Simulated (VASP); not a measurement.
Write the native input for VASP 6.6.1 that does the following.

```yaml
Task: single point
Functional: PBE
Potentials_or_basis: VASP PAW PBE potentials, release 64 (Zr_sv, H)
Cutoff: 500 eV
k_mesh: 10 × 10 × 10
Occupations: gaussian, width 0.1 eV
Spin: no spin polarisation
Dipole_correction: no
Further_INCAR_settings: ALGO = Normal; EDIFF = 1e-06; NBANDS = 16
```

The structure of ZrH4 lies in POSCAR:

```
ZrH4
1.0
    2.8204322287     -1.7932126188      0.0011350711
    2.8204322287      1.7932126188      0.0011350711
   -1.5016021198      0.0000000000      3.3427043947
Zr H
1 4
Direct
    0.1300347323      0.8699652677      0.0000000000
    0.7772426966      0.4290751109      0.8136322687
    0.5709248891      0.2227573034      0.1863677313
    0.4544609371      0.9326632250      0.6132629757
    0.0673367750      0.5455390629      0.3867370243
```

The cell was generated, and may not be a known phase.

The input as run:

INCAR

```
PREC = Accurate
ENCUT = 500
EDIFF = 1E-6
ISMEAR = 0
SIGMA = 0.1
LREAL = F
LASPH = T
NELM = 120
ALGO = Normal
ISIF = 2
LWAVE = F
LCHARG = F
GGA = PE
NBANDS = 16
GGA_COMPAT = F
```

KPOINTS

```
Automatic mesh
0
Gamma
  10 10 10
```

Potentials or basis: VASP PAW PBE potentials, release 64 (Zr_sv, H).

Command:

```console
$ cat potpaw_PBE.64/Zr_sv/POTCAR potpaw_PBE.64/H/POTCAR > POTCAR
$ mpirun -np 1 vasp_std > vasp.out
```

It gave:

| Quantity | Value |
| --- | --- |
| Pressure | -0.2 GPa |
| Largest force | 0.004 eV/Å |
| Band gap on the k mesh | zero (bands 8 and 9 overlap by 0.25 eV) |

Run time: 2.7 min on 1 thread of Intel Xeon 8481C, with other jobs on the host, peak memory 0.25 GiB.
